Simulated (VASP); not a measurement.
# Ta (P6_3/mmc) in VASP: a series of runs

Ta is run at these levels: PBE; tasks: single point, relaxation of cell and atoms.

All numbers are computed with VASP 6.6.1; they aren't measurements. Logs are shortened: lines on timing, memory, paths and dates and some standing lists are left out, and cuts for length are marked.

## 1. The cell of the first run

It takes space group P6_3/mmc (No. 194, hexagonal). The conventional cell has a = 2.902 Å, b = 2.902 Å, c = 5.140 Å, α = 90.00°, β = 90.00°, γ = 120.00°. Ta (site symmetry -6m2) has 12 Ta at 2.90 to 3.07 Å within 3.8 Å.

This isn't the form of Ta at room conditions, which is bcc.

## 2. Single point, PBE

INCAR reads:

```
PREC = Accurate
ENCUT = 500
EDIFF = 1E-6
ISMEAR = -1
SIGMA = 0.05
LREAL = F
LASPH = T
NELM = 120
ALGO = Normal
ISIF = 2
LWAVE = F
LCHARG = F
GGA = PE
NBANDS = 18
GGA_COMPAT = F
```

KPOINTS reads:

```
regular mesh
0
Gamma
  16 16 8
```

POSCAR reads:

```
Ta
1.0
    1.4508462525     -2.5129394233      0.0000000000
    1.4508462525      2.5129394233      0.0000000000
    0.0000000000      0.0000000000      5.1396010405
Ta
2
Direct
    0.6666666670      0.3333333330      0.2500000000
    0.3333333330      0.6666666670      0.7500000000
```

Potentials or basis: VASP PAW PBE potentials, release 64 (Ta_pv).

The run is started by

```console
$ cat potpaw_PBE.64/Ta_pv/POTCAR > POTCAR
$ mpirun -np 1 vasp_std > vasp.out
```

OUTCAR:

```text
PREC = Accurate
   ENCUT = 500
   EDIFF = 1E-6
   ISMEAR = -1
   LREAL = F
   LASPH = T
   NELM = 120
   ISIF = 2
   GGA = PE

 ion  position               nearest neighbor table
   1  0.667  0.333  0.250-   2 3.07   2 3.07   2 3.07   2 3.07   2 3.07   2 3.07
   2  0.333  0.667  0.750-   1 3.07   1 3.07   1 3.07   1 3.07   1 3.07   1 3.07

  LATTYP: Found a hexagonal cell.
 ALAT       =     2.9016925050
 C/A-ratio  =     1.7712424840

  Lattice vectors:

 A1 = (   1.4508462525,  -2.5129394233,   0.0000000000)
 A2 = (   1.4508462525,   2.5129394233,   0.0000000000)
 A3 = (   0.0000000000,   0.0000000000,   5.1396010405)

Analysis of symmetry for initial positions (statically):
=====================================================================
 Subroutine PRICEL returns:
 Original cell was already a primitive cell.

 Routine SETGRP: Setting up the symmetry group for a
 hexagonal supercell.

 Subroutine GETGRP returns: Found 24 space group operations
 (whereof 12 operations were pure point group operations)
 out of a pool of 24 trial point group operations.

The static configuration has the point symmetry D_3d.
 The point group associated with its full space group is D_6h.

Analysis of symmetry for dynamics (positions and initial velocities):
=====================================================================
 Subroutine PRICEL returns:
 Original cell was already a primitive cell.

 Routine SETGRP: Setting up the symmetry group for a
 hexagonal supercell.

 Subroutine GETGRP returns: Found 24 space group operations
 (whereof 12 operations were pure point group operations)
 out of a pool of 24 trial point group operations.

The dynamic configuration has the point symmetry D_3d.
 The point group associated with its full space group is D_6h.

 Subroutine INISYM returns: Found 24 space group operations
 (whereof 12 operations are pure point group operations),
 and found     1 'primitive' translations

----------------------------------------------------------------------------------------

                                     Primitive cell

  volume of cell :      37.4768

  direct lattice vectors                    reciprocal lattice vectors
     1.450846253 -2.512939423  0.000000000     0.344626454 -0.198970176  0.000000000
     1.450846253  2.512939423  0.000000000     0.344626454  0.198970176  0.000000000
     0.000000000  0.000000000  5.139601040     0.000000000  0.000000000  0.194567631

  length of vectors
     2.901692505  2.901692505  5.139601040     0.397940353  0.397940353  0.194567631

  position of ions in fractional coordinates (direct lattice)
     0.666666667  0.333333333  0.250000000
     0.333333333  0.666666667  0.750000000

  ion indices of the primitive-cell ions
   primitive index   ion index
                 1           1
                 2           2

----------------------------------------------------------------------------------------

 KPOINTS: regular mesh

Automatic generation of k-mesh.
 Grid dimensions read from file:
 generate k-points for:   16   16    8

 Generating k-lattice:

  Cartesian coordinates                     Fractional coordinates (reciprocal lattice)
     0.021539153 -0.012435636  0.000000000     0.062500000  0.000000000  0.000000000
     0.021539153  0.012435636  0.000000000     0.000000000  0.062500000  0.000000000
     0.000000000  0.000000000  0.024320954     0.000000000  0.000000000  0.125000000

  Length of vectors
     0.024871272  0.024871272  0.024320954

  Shift w.r.t. Gamma in fractional coordinates (k-lattice)
     0.000000000  0.000000000  0.000000000

 Subroutine IBZKPT returns following result:
 ===========================================

 Found    150 irreducible k-points:

 Following reciprocal coordinates:
            Coordinates               Weight
  0.000000  0.000000  0.000000      1.000000
  0.062500  0.000000  0.000000      6.000000
  0.125000  0.000000  0.000000      6.000000
  0.187500  0.000000  0.000000      6.000000
  0.250000  0.000000  0.000000      6.000000
  0.312500  0.000000  0.000000      6.000000
[... 16 lines left out ...]
  0.187500  0.187500  0.000000      6.000000
  0.250000  0.187500  0.000000     12.000000
 [... further k-points ...]
   k-points           NKPTS =    150   k-points in BZ     NKDIM =    150   number of bands    NBANDS=     18
   number of dos      NEDOS =    301   number of ions     NIONS =      2
   total plane-waves  NPLWV =  23040
   dimension x,y,z NGX =    24 NGY =   24 NGZ =   40
   dimension x,y,z NGXF=    48 NGYF=   48 NGZF=   80
   ions per type =               2
   NGX,Y,Z   is equivalent  to a cutoff of  13.75, 13.75, 12.94 a.u.
   NGXF,Y,Z  is equivalent  to a cutoff of  27.50, 27.50, 25.88 a.u.
 SYSTEM =  unknown system
   PREC   = accura    normal or accurate (medium, high low for compatibility)
   ISTART =      0    job   : 0-new  1-cont  2-samecut
   ICHARG =      2    charge: 1-file 2-atom 10-const
   ISPIN  =      1    spin polarized calculation?
   LNONCOLLINEAR =      F non collinear calculations
   LSORBIT =      F    spin-orbit coupling
   LASPH  =      T    aspherical Exc in radial PAW
   ENCUT  =  500.0 eV  36.75 Ry    6.06 a.u.   5.29  5.29  9.37*2*pi/ulx,y,z
   NELM   =    120;   NELMIN=  2; NELMDL= -5     # of ELM steps
   EDIFF  = 0.1E-05   stopping-criterion for ELM
   LREAL  =      F    real-space projection
   EDIFFG = 0.1E-04   stopping-criterion for IOM
   NSW    =      0    number of steps for IOM
   IBRION =     -1    ionic relax: 0-MD 1-quasi-New 2-CG
   NFREE  =      0    steps in history (QN), initial steepest desc. (CG)
   ISIF   =      2    stress and relaxation
   ISYM   =      2    0-nonsym 1-usesym 2-fastsym
   POTIM  = 0.5000    time-step for ionic-motion
   TEBEG  =    0.0;   TEEND  =   0.0 temperature during run
   PSTRESS=    0.0 pullay stress
   NELECT =      22.0000    total number of electrons
   NUPDOWN=      -1.0000    fix difference up-down
   EMIN   =  10.00;   EMAX   =-10.00  energy-range for DOS
   EFERMI =   0.00;   METHOD = LEGACY
   ISMEAR =    -1;   SIGMA  =   0.05  broadening in eV -4-tet -1-fermi 0-gaus
   EFERMI_NEDOS =   21; number of points for ismear=-14 and -15
   IALGO  =     38    algorithm
   IMIX   =      4    mixing-type and parameters
     AMIX     =   0.40;   BMIX     =  1.00
     AMIX_MAG =   1.60;   BMIX_MAG =  1.00
  volume/ion in A,a.u.               =      18.74       126.45
  Fermi-wavevector in a.u.,A,eV,Ry     =   1.370760  2.590361 25.565119  1.878983
  Thomas-Fermi vector in A             =   2.496518
   LORBIT       =      0    0 simple, 1 ext, 2 COOP (PROOUT), +10 PAW based schemes
   GGA     = PE    functional components
   LHFCALC =     F    Hartree Fock is set to
   AEXX    =    0.0000 exact exchange contribution
   IVDW    =     0    specifies the selected vdW correction
   LEPSILON=     F    determine dielectric tensor
   LRPA    =     F    only Hartree local field effects (RPA)
 non-spin polarized calculation
  energy-cutoff  :      500.00
  volume of cell :       37.48
 maximum number of plane-waves:       964
 NGX is ok and might be reduce to    24

 number of electron      22.0000003 magnetization

 Free energy of the ion-electron system (eV)
  ---------------------------------------------------
  ext. energy  EPLUGINS =         0.00000000
  ---------------------------------------------------
  free energy    TOTEN  =       -23.07727533 eV

  energy without entropy =      -23.05639721  energy(sigma->0) =      -23.06683627

 E-fermi :   5.5877     XC(G=0): -12.4051

 val. band max:        5.5856271337   @ k =   0.1875   0.1250   0.2500
 cond. band min:       5.5938415926   @ k =   0.3750   0.1875   0.0000
 fundamental gap:      0.0082144590
 Fermi energy:         5.5876723671

 k-point     1 :       0.0000    0.0000    0.0000
  band No.  band energies     occupation
      1     -28.9645      2.00000
      2     -28.1308      2.00000
      3     -28.0352      2.00000
      4     -28.0352      2.00000
      5     -27.9497      2.00000
      6     -27.9497      2.00000
[... 10 lines left out ...]
     17      10.7358      0.00000
     18      10.7358      0.00000

 k-point     2 :       0.0625    0.0000    0.0000
  band No.  band energies     occupation
      1     -28.9519      2.00000
      2     -28.1325      2.00000
      3     -28.0755      2.00000
      4     -28.0463      2.00000
      5     -27.9910      2.00000
      6     -27.9570      2.00000
[... 10 lines left out ...]
     17      10.8022      0.00000
     18      11.0700      0.00000

 k-point     3 :       0.1250    0.0000    0.0000
  band No.  band energies     occupation
      1     -28.9153      2.00000
      2     -28.1896      2.00000
      3     -28.1377      2.00000
      4     -28.1067      2.00000
      5     -28.0771      2.00000
      6     -27.9781      2.00000
[... 10 lines left out ...]
     17      10.9435      0.00000
     18      11.8449      0.00000

 k-point     4 :       0.1875    0.0000    0.0000
  band No.  band energies     occupation
      1     -28.8580      2.00000
      2     -28.3586      2.00000
      3     -28.2748      2.00000
      4     -28.1480      2.00000
      5     -28.1223      2.00000
      6     -28.0105      2.00000
[... 375 lines left out ...]
      4     -28.3973      2.00000
      5     -28.2832      2.00000
      6     -28.2510      2.00000
[... 10 lines left out ...]
     17      13.3919      0.00000
     18      14.2039      0.00000

 k-point    23 :       0.1875    0.1875    0.0000
  band No.  band energies     occupation
      1     -28.6850      2.00000
      2     -28.6810      2.00000
      3     -28.6711      2.00000
      4     -28.2839      2.00000
      5     -28.1961      2.00000
      6     -28.1934      2.00000
[... 10 lines left out ...]
     17      10.7540      0.00000
     18      13.7384      0.00000

 k-point    24 :       0.2500    0.1875    0.0000
  band No.  band energies     occupation
      1     -28.8036      2.00000
      2     -28.7541      2.00000
      3     -28.6095      2.00000
      4     -28.3695      2.00000
      5     -28.2682      2.00000
      6     -28.2274      2.00000
[... 10 lines left out ...]
     17      11.9775      0.00000
     18      14.2900      0.00000

 [... further k-points ...]

------------------------ aborting loop because EDIFF is reached ----------------------------------------

  FORCE on cell =-STRESS in cart. coord.  units (eV):
  Direction    XX          YY          ZZ          XY          YZ          ZX
  --------------------------------------------------------------------------------------
  -------------------------------------------------------------------------------------
  Total        0.0307495      0.0307495     -0.0155739      0.0000000     -0.0000000      0.0000000
  in kB        1.3145779      1.3145779     -0.6658013      0.0000000     -0.0000000      0.0000000
  external PRESSURE =       0.6544515 kB  Pullay stress =       0.0000000 kB

 VOLUME and BASIS-vectors are now :
 -----------------------------------------------------------------------------
  energy-cutoff  :      500.00
  volume of cell :       37.48
      direct lattice vectors                 reciprocal lattice vectors
     1.450846253 -2.512939423  0.000000000     0.344626454 -0.198970176  0.000000000
     1.450846253  2.512939423  0.000000000     0.344626454  0.198970176  0.000000000
     0.000000000  0.000000000  5.139601040     0.000000000  0.000000000  0.194567631

 POSITION                                       TOTAL-FORCE (eV/Angst)
 -----------------------------------------------------------------------------------
      1.45085     -0.83765      1.28490         0.000000      0.000000      0.000000
      1.45085      0.83765      3.85470         0.000000     -0.000000      0.000000
 -----------------------------------------------------------------------------------
    total drift:                               -0.000000      0.000000     -0.000000

  FREE ENERGIE OF THE ION-ELECTRON SYSTEM (eV)
  ---------------------------------------------------
  free  energy   TOTEN  =       -23.0772753274 eV

  energy  without entropy=      -23.0563972070  energy(sigma->0) =      -23.06683627
```

Wall time 97 s (1 thread of Intel Xeon 8259CL, shared host); peak memory 0.21 GiB.

Results:

| Quantity | Value |
| --- | --- |
| Free energy | -23.0773 eV |
| Pressure | 0.1 GPa |
| Band gap on the k mesh | zero (bands 11 and 12 overlap by 2.21 eV) |

Caveat: spin-orbit coupling is left out, which moves the levels of the heavy elements.

## 3. Single point, PBE

INCAR reads:

```
SYSTEM = Ta
  PREC = Accurate
  ENCUT = 500
  EDIFF = 1E-6
  ISMEAR = -1
  SIGMA = 0.05
  LREAL = .FALSE.
  LASPH = .TRUE.
  NELM = 120
  ALGO = Normal
  ISIF = 2
  LWAVE = .FALSE.
  LCHARG = .TRUE.
  GGA = PE
  LELF = .TRUE.
  LVHAR = .TRUE.
  NBANDS = 18
  GGA_COMPAT = .FALSE.
```

KPOINTS reads:

```
regular mesh
0
G
  16 16 8
  0 0 0
```

POSCAR is that of step 2.

Potentials or basis: VASP PAW PBE potentials, release 64 (Ta_pv).

The run is started by

```console
$ cat potpaw_PBE.64/Ta_pv/POTCAR > POTCAR
$ mpirun -np 1 vasp_std > vasp.out
```

It took 1.7 min on 1 thread of Intel Xeon 8259CL, shared host; peak memory 0.22 GiB.

Results (log left out):

| Property | Result |
| --- | --- |
| Free energy | -23.0773 eV |
| Pressure | 0.1 GPa |
| Band gap on the k mesh | zero (bands 11 and 12 overlap by 2.21 eV) |

Stress tensor (GPa, compression positive):
```
 0.13  0.00  0.00
 0.00  0.13  0.00
 0.00  0.00 -0.07
```

Levels at points of the mesh, in eV from the Fermi level:
| k point | band 7 | band 8 | band 9 | band 10 | band 11 | band 12 | band 13 | band 14 | band 15 | band 16 |
| --- | --- | --- | --- | --- | --- | --- | --- | --- | --- | --- |
| (0.00, 0.00, 0.00) | -8.18 | -4.88 | -0.50 | -0.06 | 0.60 | 0.60 | 1.18 | 1.18 | 2.95 | 2.95 |
| (0.50, 0.00, 0.00) | -4.04 | -3.83 | -3.32 | -0.48 | -0.32 | 0.54 | 0.84 | 5.59 | 6.41 | 6.71 |
| (0.00, 0.00, 0.50) | -6.33 | -6.33 | -1.14 | -1.14 | 0.65 | 0.65 | 0.65 | 0.65 | 4.42 | 4.42 |
| (0.50, 0.00, 0.50) | -4.31 | -4.31 | -2.27 | -2.27 | 1.49 | 1.49 | 2.60 | 2.60 | 5.57 | 5.57 |

Caveat: spin-orbit coupling is left out, which moves the levels of the heavy elements.

## 4. Single point, PBE

INCAR reads:

```
SYSTEM = Ta
PREC = Accurate
ENCUT = 500
EDIFF = 1E-6
ISMEAR = -1
SIGMA = 0.05
LREAL = .False.
LASPH = .True.
NELM = 120
ALGO = Normal
ISIF = 2
LWAVE = .False.
LCHARG = .False.
GGA = PE
NBANDS = 18
GGA_COMPAT = .False.
```

KPOINTS reads:

```
Automatic mesh
0
Gamma
  17 17 9
  0 0 0
```

POSCAR reads:

```
Ta
1.0
    2.9016925050      0.0000000000      0.0000000000
   -1.4508462525      2.5129394233      0.0000000000
    0.0000000000      0.0000000000      5.1396010405
Ta
2
Direct
    0.3333333333      0.6666666667      0.2500000000
    0.6666666667      0.3333333333      0.7500000000
```

Potentials or basis: VASP PAW PBE potentials, release 64 (Ta_pv).

The run is started by

```console
$ cat potpaw_PBE.64/Ta_pv/POTCAR > POTCAR
$ mpirun -np 1 vasp_std > vasp.out
```

OUTCAR:

```text
SYSTEM = Ta
   PREC = Accurate
   ENCUT = 500
   EDIFF = 1E-6
   ISMEAR = -1
   LREAL = .False.
   LASPH = .True.
   NELM = 120
   ISIF = 2
   GGA = PE

 ion  position               nearest neighbor table
   1  0.333  0.667  0.250-   2 3.07   2 3.07   2 3.07   2 3.07   2 3.07   2 3.07
   2  0.667  0.333  0.750-   1 3.07   1 3.07   1 3.07   1 3.07   1 3.07   1 3.07

  LATTYP: Found a hexagonal cell.
 ALAT       =     2.9016925050
 C/A-ratio  =     1.7712424840

  Lattice vectors:

 A1 = (   2.9016925050,   0.0000000000,   0.0000000000)
 A2 = (  -1.4508462525,   2.5129394233,   0.0000000000)
 A3 = (   0.0000000000,   0.0000000000,   5.1396010405)

Analysis of symmetry for initial positions (statically):
=====================================================================
 Subroutine PRICEL returns:
 Original cell was already a primitive cell.

 Routine SETGRP: Setting up the symmetry group for a
 hexagonal supercell.

 Subroutine GETGRP returns: Found 24 space group operations
[... 154 lines left out ...]
 NGX is ok and might be reduce to    24

 number of electron      22.0000003 magnetization

 Free energy of the ion-electron system (eV)
  ---------------------------------------------------
  ext. energy  EPLUGINS =         0.00000000
  ---------------------------------------------------
  free energy    TOTEN  =       -23.07843098 eV

  energy without entropy =      -23.05924047  energy(sigma->0) =      -23.06883572

 E-fermi :   5.5874     XC(G=0): -12.4050

 val. band max:        5.5812057298   @ k =   0.2941   0.0588   0.4444
 cond. band min:       5.5904567260   @ k =   0.2941   0.1765   0.2222
 fundamental gap:      0.0092509962
 Fermi energy:         5.5873865515

 k-point     1 :       0.0000    0.0000    0.0000
  band No.  band energies     occupation
      1     -28.9647      2.00000
      2     -28.1309      2.00000
      3     -28.0338      2.00000
      4     -28.0338      2.00000
      5     -27.9483      2.00000
      6     -27.9483      2.00000
[... 481 lines left out ...]
      5     -28.1871      2.00000
      6     -28.1643      2.00000
[... 10 lines left out ...]
     17      10.6396      0.00000
     18      13.6954      0.00000

 [... further k-points ...]
[... 5 lines left out ...]
  --------------------------------------------------------------------------------------
  -------------------------------------------------------------------------------------
  Total        0.0113565      0.0113565      0.0156931     -0.0000000      0.0000000      0.0000000
  in kB        0.4855042      0.4855042      0.6708966     -0.0000000      0.0000000      0.0000000
  external PRESSURE =       0.5473016 kB  Pullay stress =       0.0000000 kB

 VOLUME and BASIS-vectors are now :
 -----------------------------------------------------------------------------
  energy-cutoff  :      500.00
  volume of cell :       37.48
      direct lattice vectors                 reciprocal lattice vectors
     2.901692505  0.000000000  0.000000000     0.344626454  0.198970176  0.000000000
    -1.450846253  2.512939423  0.000000000     0.000000000  0.397940353  0.000000000
     0.000000000  0.000000000  5.139601040     0.000000000  0.000000000  0.194567631

 POSITION                                       TOTAL-FORCE (eV/Angst)
 -----------------------------------------------------------------------------------
     -0.00000      1.67529      1.28490         0.000000     -0.000000      0.000000
      1.45085      0.83765      3.85470        -0.000000      0.000000      0.000000
 -----------------------------------------------------------------------------------
    total drift:                               -0.000000      0.000000     -0.000000

  FREE ENERGIE OF THE ION-ELECTRON SYSTEM (eV)
  ---------------------------------------------------
  free  energy   TOTEN  =       -23.0784309826 eV

  energy  without entropy=      -23.0592404670  energy(sigma->0) =      -23.06883572
```

Wall time 1.8 min (1 thread of Intel Xeon 8259CL, shared host); peak memory 0.22 GiB.

What came out:

```yaml
Free_energy: -23.0784 eV
Pressure: 0.1 GPa
Band_gap_on_the_k_mesh: zero (bands 11 and 12 overlap by 1.78 eV)
```

Levels at points of the mesh, in eV from the Fermi level:
```tsv
k point	band 8	band 9	band 10	band 11	band 12	band 13	band 14	band 15
(0.00, 0.00, 0.00)	-4.88	-0.49	-0.06	0.61	0.61	1.18	1.18	2.95
```

Caveat: spin-orbit coupling is left out, which moves the levels of the heavy elements.

(Part 1 of 2 ends here.)
